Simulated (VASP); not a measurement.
Input of a VASP 6.6.1 run:

The input INCAR:

```
ALGO     = Normal         # electronic algorithm
EDIFF    = 1E-6           # SCF threshold, eV
ENCUT    = 600            # plane-wave cutoff, eV
GGA      = CA             # functional
GGA_COMPAT= False        
ISIF     = 2              # what is computed and relaxed
ISMEAR   = 0              # smearing method
LASPH    = True           # aspherical terms in the spheres
LCHARG   = False          # write CHGCAR
LREAL    = False          # projectors in reciprocal space
LWAVE    = False          # write WAVECAR
NBANDS   = 26             # bands
NELM     = 120            # most SCF steps
PREC     = Accurate       # precision mode
SIGMA    = 0.03           # smearing width, eV
```

KPOINTS

```
k-points
0
Gamma
  8 8 5
```

The input POSCAR:

```
ZnO
1.0
    3.2695000013      0.0000000000      0.0000000000
   -1.6347500007      2.8314700588      0.0000000000
    0.0000000000      0.0000000000      5.2070000000
Zn O
2 2
Direct
    0.3333333333      0.6666666667      0.0000000000
    0.6666666667      0.3333333333      0.5000000000
    0.3333333333      0.6666666667      0.3820000000
    0.6666666667      0.3333333333      0.8820000000
```

Potentials or basis: VASP PAW LDA potentials, release 64 (Zn, O).

Command:

```console
$ cat potpaw_LDA.64/Zn/POTCAR potpaw_LDA.64/O/POTCAR > POTCAR
$ mpirun -np 1 vasp_std > vasp.out
```

Q: Estimate the pressure.

A: -7.9 GPa.

Q: Estimate the band gap on the k mesh.

A: 0.73 eV.

Stress tensor (GPa, compression positive):
```
-8.54  0.00  0.00
 0.00 -8.54  0.00
 0.00  0.00 -6.71
```

Caveat: the cell stands under tension; semilocal functionals underestimate gaps, and a narrow one can read as zero.

Timing: the LDA single point behind this (4 atoms in its input) took 72 s (wall time) on one MPI rank of Intel Xeon 8481C. The host was shared with other jobs, which can slow a run.
